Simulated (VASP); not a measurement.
# CrO2 (P4_2/mnm) in VASP: a series of runs

The runs below take CrO2 through single point, with PBE+U.

All numbers are computed with VASP 6.6.1; they aren't measurements. Logs are shortened: lines on timing, memory, paths and dates and some standing lists are left out, and cuts for length are marked.

### 1 The cell of the first run

The structure is tetragonal, space group P4_2/mnm (No. 136). The conventional cell has a = 4.410 Å, b = 4.410 Å, c = 2.943 Å, α = 90.00°, β = 90.00°, γ = 90.00°. Cr (site symmetry mmm) has 6 O at 1.89 to 1.92 Å within 2.5 Å. O (site symmetry m2m) has 3 Cr at 1.89 to 1.92 Å and 1 O at 2.46 Å within 2.5 Å.

### 2 Single point, PBE+U, collinear spin, ferrimagnetic start (9.54 Å³/atom)

INCAR reads:

```
PREC = Accurate
ENCUT = 520
EDIFF = 1E-7
ISMEAR = 0
SIGMA = 0.05
LREAL = F
LASPH = T
NELM = 150
ALGO = Normal
ISIF = 2
LWAVE = F
LCHARG = T
ISPIN = 2
MAGMOM = 2.21 2.21 -0.26 -0.26 -0.26 -0.26
LORBIT = 11
LMAXMIX = 4
LDAU = T
LDAUTYPE = 2
LDAUL = 2 -1
LDAUU = 3.7 0
LDAUJ = 0 0
LDAUPRINT = 1
GGA = PE
LELF = T
LVHAR = T
NBANDS = 37
```

KPOINTS reads:

```
regular mesh
0
Gamma
  6 6 8
```

POSCAR reads:

```
CrO2
1.0
    4.4101536572      0.0000000000      0.0000000000
    0.0000000000      4.4101536572      0.0000000000
    0.0000000000      0.0000000000      2.9431482018
Cr O
2 4
Direct
    0.0000000000      0.0000000000      0.0000000000
    0.5000000000      0.5000000000      0.5000000000
    0.3024932869      0.3024932869      0.0000000000
    0.1975067131      0.8024932869      0.5000000000
    0.6975067131      0.6975067131      0.0000000000
    0.8024932869      0.1975067131      0.5000000000
```

Potentials or basis: VASP PAW PBE potentials, release 64 (Cr_pv, O).

The run is started by

```sh
cat potpaw_PBE.64/Cr_pv/POTCAR potpaw_PBE.64/O/POTCAR > POTCAR
mpirun -np 1 vasp_std > vasp.out
```

OUTCAR:

```text
PREC = Accurate
   ENCUT = 520
   EDIFF = 1E-7
   ISMEAR = 0
   LREAL = F
   LASPH = T
   NELM = 150
   ISIF = 2
   ISPIN = 2
   LORBIT = 11
   GGA = PE

 ion  position               nearest neighbor table
   1  0.000  0.000  0.000-   3 1.89   5 1.89   4 1.92   6 1.92   4 1.92   6 1.92
   2  0.500  0.500  0.500-   4 1.89   6 1.89   5 1.92   3 1.92   3 1.92   5 1.92
   3  0.302  0.302  0.000-   1 1.89   2 1.92   2 1.92
   4  0.198  0.802  0.500-   2 1.89   1 1.92   1 1.92
   5  0.698  0.698  0.000-   1 1.89   2 1.92   2 1.92
   6  0.802  0.198  0.500-   2 1.89   1 1.92   1 1.92

  LATTYP: Found a simple tetragonal cell.
 ALAT       =     4.4101536572
 C/A-ratio  =     0.6673572920

  Lattice vectors:

 A1 = (   4.4101536572,   0.0000000000,   0.0000000000)
 A2 = (   0.0000000000,   4.4101536572,   0.0000000000)
 A3 = (   0.0000000000,   0.0000000000,   2.9431482018)

Analysis of symmetry for initial positions (statically):
=====================================================================
 Subroutine PRICEL returns:
 Original cell was already a primitive cell.

 Routine SETGRP: Setting up the symmetry group for a
 simple tetragonal supercell.

 Subroutine GETGRP returns: Found 16 space group operations
 (whereof  8 operations were pure point group operations)
 out of a pool of 16 trial point group operations.

The static configuration has the point symmetry D_2h.
 The point group associated with its full space group is D_4h.

Analysis of symmetry for dynamics (positions and initial velocities):
=====================================================================
 Subroutine PRICEL returns:
 Original cell was already a primitive cell.

 Routine SETGRP: Setting up the symmetry group for a
 simple tetragonal supercell.

 Subroutine GETGRP returns: Found 16 space group operations
 (whereof  8 operations were pure point group operations)
 out of a pool of 16 trial point group operations.

The dynamic configuration has the point symmetry D_2h.
 The point group associated with its full space group is D_4h.

Analysis of structural, dynamic, and magnetic symmetry:
=====================================================================
 Subroutine PRICEL returns:
 Original cell was already a primitive cell.

 Routine SETGRP: Setting up the symmetry group for a
 simple tetragonal supercell.

 Subroutine GETGRP returns: Found 16 space group operations
 (whereof  8 operations were pure point group operations)
 out of a pool of 16 trial point group operations.

The overall configuration has the point symmetry D_2h.
 The point group associated with its full space group is D_4h.

 Subroutine INISYM returns: Found 16 space group operations
 (whereof  8 operations are pure point group operations),
 and found     1 'primitive' translations

----------------------------------------------------------------------------------------

                                     Primitive cell

  volume of cell :      57.2426

  direct lattice vectors                    reciprocal lattice vectors
     4.410153657  0.000000000  0.000000000     0.226749469  0.000000000  0.000000000
     0.000000000  4.410153657  0.000000000     0.000000000  0.226749469  0.000000000
     0.000000000  0.000000000  2.943148202     0.000000000  0.000000000  0.339772221

  length of vectors
     4.410153657  4.410153657  2.943148202     0.226749469  0.226749469  0.339772221

[... 155 lines left out ...]
  o =  0.0978  v =  0.0000  0.0000  0.0000  0.0000  0.0000 -0.0000  0.0000 -0.0000  0.0000 -1.0000      0.0000  0.0000  0.0000  0.0000  0.0000  0.0000  0.0000  0.0000  0.0000  0.0000
  o =  0.2954  v =  0.0000  0.0000  0.0000  0.0000  0.0000  0.0000 -0.7071  0.0000  0.7071 -0.0000      0.0000  0.0000  0.0000  0.0000  0.0000  0.0000  0.0000  0.0000  0.0000  0.0000
  o =  0.3068  v =  0.0000  0.0000  0.0000  0.0000  0.0000 -0.8344 -0.0000  0.5511  0.0000  0.0000      0.0000  0.0000  0.0000  0.0000  0.0000  0.0000  0.0000  0.0000  0.0000  0.0000
  o =  0.3918  v =  0.0000 -0.7071 -0.0000  0.7071 -0.0000  0.0000  0.0000  0.0000  0.0000  0.0000      0.0000  0.0000  0.0000  0.0000  0.0000  0.0000  0.0000  0.0000  0.0000  0.0000
  o =  0.4336  v = -0.8189 -0.0000  0.5740  0.0000 -0.0000  0.0000  0.0000  0.0000  0.0000  0.0000      0.0000  0.0000  0.0000  0.0000  0.0000  0.0000  0.0000  0.0000  0.0000  0.0000
  o =  0.5122  v = -0.0000 -0.0000  0.0000  0.0000  1.0000  0.0000  0.0000  0.0000  0.0000  0.0000      0.0000  0.0000  0.0000  0.0000  0.0000  0.0000  0.0000  0.0000  0.0000  0.0000
  o =  0.8738  v = -0.0000 -0.7071 -0.0000 -0.7071  0.0000  0.0000  0.0000  0.0000  0.0000  0.0000      0.0000  0.0000  0.0000  0.0000  0.0000  0.0000  0.0000  0.0000  0.0000  0.0000
  o =  0.9522  v = -0.5740  0.0000 -0.8189  0.0000 -0.0000  0.0000  0.0000  0.0000  0.0000  0.0000      0.0000  0.0000  0.0000  0.0000  0.0000  0.0000  0.0000  0.0000  0.0000  0.0000

atom =   2  type =  1  l = 2

 onsite density matrix

spin component  1

  0.6044  0.0000 -0.2437  0.0000  0.0000
  0.0000  0.6328  0.0000 -0.2410  0.0000
 -0.2437  0.0000  0.7813  0.0000  0.0000
  0.0000 -0.2410  0.0000  0.6328  0.0000
  0.0000  0.0000  0.0000  0.0000  0.5122

spin component  2

  0.2317  0.0000  0.1137  0.0000  0.0000
  0.0000  0.1886  0.0000  0.1068  0.0000
  0.1137  0.0000  0.1347  0.0000  0.0000
  0.0000  0.1068  0.0000  0.1886  0.0000
  0.0000  0.0000  0.0000  0.0000  0.0978

 occupancies and eigenvectors

  o =  0.0596  v =  0.0000  0.0000  0.0000  0.0000  0.0000 -0.5511  0.0000  0.8344  0.0000 -0.0000      0.0000  0.0000  0.0000  0.0000  0.0000  0.0000  0.0000  0.0000  0.0000  0.0000
  o =  0.0818  v =  0.0000  0.0000  0.0000  0.0000  0.0000  0.0000  0.7071  0.0000 -0.7071  0.0000      0.0000  0.0000  0.0000  0.0000  0.0000  0.0000  0.0000  0.0000  0.0000  0.0000
  o =  0.0978  v =  0.0000  0.0000  0.0000  0.0000  0.0000 -0.0000 -0.0000  0.0000  0.0000  1.0000      0.0000  0.0000  0.0000  0.0000  0.0000  0.0000  0.0000  0.0000  0.0000  0.0000
  o =  0.2954  v =  0.0000  0.0000  0.0000  0.0000  0.0000  0.0000 -0.7071  0.0000 -0.7071 -0.0000      0.0000  0.0000  0.0000  0.0000  0.0000  0.0000  0.0000  0.0000  0.0000  0.0000
  o =  0.3068  v =  0.0000  0.0000  0.0000  0.0000  0.0000 -0.8344  0.0000 -0.5511  0.0000 -0.0000      0.0000  0.0000  0.0000  0.0000  0.0000  0.0000  0.0000  0.0000  0.0000  0.0000
  o =  0.3918  v =  0.0000 -0.7071  0.0000 -0.7071 -0.0000  0.0000  0.0000  0.0000  0.0000  0.0000      0.0000  0.0000  0.0000  0.0000  0.0000  0.0000  0.0000  0.0000  0.0000  0.0000
  o =  0.4336  v = -0.8189 -0.0000 -0.5740  0.0000  0.0000  0.0000  0.0000  0.0000  0.0000  0.0000      0.0000  0.0000  0.0000  0.0000  0.0000  0.0000  0.0000  0.0000  0.0000  0.0000
  o =  0.5122  v = -0.0000  0.0000 -0.0000  0.0000 -1.0000  0.0000  0.0000  0.0000  0.0000  0.0000      0.0000  0.0000  0.0000  0.0000  0.0000  0.0000  0.0000  0.0000  0.0000  0.0000
  o =  0.8738  v =  0.0000 -0.7071  0.0000  0.7071 -0.0000  0.0000  0.0000  0.0000  0.0000  0.0000      0.0000  0.0000  0.0000  0.0000  0.0000  0.0000  0.0000  0.0000  0.0000  0.0000
  o =  0.9522  v = -0.5740 -0.0000  0.8189  0.0000  0.0000  0.0000  0.0000  0.0000  0.0000  0.0000      0.0000  0.0000  0.0000  0.0000  0.0000  0.0000  0.0000  0.0000  0.0000  0.0000

 number of electron      48.0000013 magnetization       3.9999748

 Free energy of the ion-electron system (eV)
  ---------------------------------------------------
  ext. energy  EPLUGINS =         0.00000000
  ---------------------------------------------------
  free energy    TOTEN  =       -44.27973333 eV

  energy without entropy =      -44.27856541  energy(sigma->0) =      -44.27914937

 E-fermi :   5.3291     XC(G=0): -11.8797

 val. band max:        5.3235823761   @ k =   0.1667   0.1667   0.3750
 cond. band min:       5.3658736484   @ k =   0.1667   0.0000   0.3750
 fundamental gap:      0.0422912722
 Fermi energy:         5.3291158238

 spin component 1

 k-point     1 :       0.0000    0.0000    0.0000
  band No.  band energies     occupation
      1     -39.5466      1.00000
      2     -39.5466      1.00000
      3     -39.4812      1.00000
      4     -39.4812      1.00000
      5     -39.2694      1.00000
      6     -39.2551      1.00000
[... 1865 lines left out ...]
     35      16.8785      0.00000
     36      16.8785      0.00000

 [... further k-points ...]

 [bands above 36 left out]

------------------------ aborting loop because EDIFF is reached ----------------------------------------

  FORCE on cell =-STRESS in cart. coord.  units (eV):
  Direction    XX          YY          ZZ          XY          YZ          ZX
  --------------------------------------------------------------------------------------
  -------------------------------------------------------------------------------------
  Total        3.4874859      3.4874859      3.9744794     -0.0000000      0.0000000      0.0000000
  in kB       97.6120570     97.6120570    111.2426340     -0.0000000      0.0000000      0.0000000
  external PRESSURE =     102.1555827 kB  Pullay stress =       0.0000000 kB

 VOLUME and BASIS-vectors are now :
 -----------------------------------------------------------------------------
  energy-cutoff  :      520.00
  volume of cell :       57.24
      direct lattice vectors                 reciprocal lattice vectors
     4.410153657  0.000000000  0.000000000     0.226749469  0.000000000  0.000000000
     0.000000000  4.410153657  0.000000000     0.000000000  0.226749469  0.000000000
     0.000000000  0.000000000  2.943148202     0.000000000  0.000000000  0.339772221

 POSITION                                       TOTAL-FORCE (eV/Angst)
 -----------------------------------------------------------------------------------
      0.00000      0.00000      0.00000         0.000000     -0.000000      0.000000
      2.20508      2.20508      1.47157         0.000000     -0.000000      0.000000
      1.33404      1.33404      0.00000        -0.145328     -0.145328      0.000000
      0.87103      3.53912      1.47157         0.145328     -0.145328      0.000000
      3.07611      3.07611      0.00000         0.145328      0.145328     -0.000000
      3.53912      0.87103      1.47157        -0.145328      0.145328     -0.000000
 -----------------------------------------------------------------------------------
    total drift:                                0.000000      0.000000      0.000000

  FREE ENERGIE OF THE ION-ELECTRON SYSTEM (eV)
  ---------------------------------------------------
  free  energy   TOTEN  =       -44.2797333330 eV

  energy  without entropy=      -44.2785654097  energy(sigma->0) =      -44.27914937

 total charge

# of ion       s       p       d       tot
------------------------------------------
    1        0.373   6.470   3.969  10.811
    2        0.373   6.470   3.969  10.811
    3        1.572   3.478   0.000   5.050
    4        1.572   3.478   0.000   5.050
    5        1.572   3.478   0.000   5.050
    6        1.572   3.478   0.000   5.050
--------------------------------------------------
tot          7.032  26.852   7.937  41.821

 magnetization (x)

# of ion       s       p       d       tot
------------------------------------------
    1        0.028   0.036   2.318   2.382
    2        0.028   0.036   2.318   2.382
    3       -0.006  -0.182   0.000  -0.188
    4       -0.006  -0.182   0.000  -0.188
    5       -0.006  -0.182   0.000  -0.188
    6       -0.006  -0.182   0.000  -0.188
--------------------------------------------------
tot          0.032  -0.658   4.637   4.010
```

Wall time 5.8 min (1 thread of Intel Xeon 8481C, shared host); peak memory 0.29 GiB.

Results:

| Item | Value |
| --- | --- |
| Free energy | -44.2797 eV |
| Pressure | 10.2 GPa |
| Largest force | 0.206 eV/Å |
| Band gap on the k mesh | zero (filled and empty bands overlap) |
| Net moment | 4.00 μB per cell |
| Site moments | Cr +2.38; O -0.19 μB |
| Valence electrons inside the program's atomic spheres | Cr 10.81; O 5.05 |

Forces in eV/Å, atoms in the order of the input:
```
Cr   0.000  0.000  0.000
Cr   0.000  0.000  0.000
O   -0.145 -0.145  0.000
O    0.145 -0.145  0.000
O    0.145  0.145  0.000
O   -0.145  0.145  0.000
```

Stress tensor (GPa, compression positive):
```
 9.76  0.00  0.00
 0.00  9.76  0.00
 0.00  0.00 11.12
```

Eigenvalues of the final occupation matrices:
| site | spin | trace | eigenvalues |
| --- | --- | --- | --- |
| site 1 d | 1 | 3.16 | 0.39 0.43 0.51 0.87 0.95 |
| site 1 d | 2 | 0.84 | 0.06 0.08 0.10 0.30 0.31 |
| site 2 d | 1 | 3.16 | 0.39 0.43 0.51 0.87 0.95 |
| site 2 d | 2 | 0.84 | 0.06 0.08 0.10 0.30 0.31 |

Caveat: the cell stands under pressure. The state reached can hang on the start; a lower one may exist.

[end of part 1 of 2]

The gap in the log of VASP goes by the Fermi energy; the results here count the filled bands.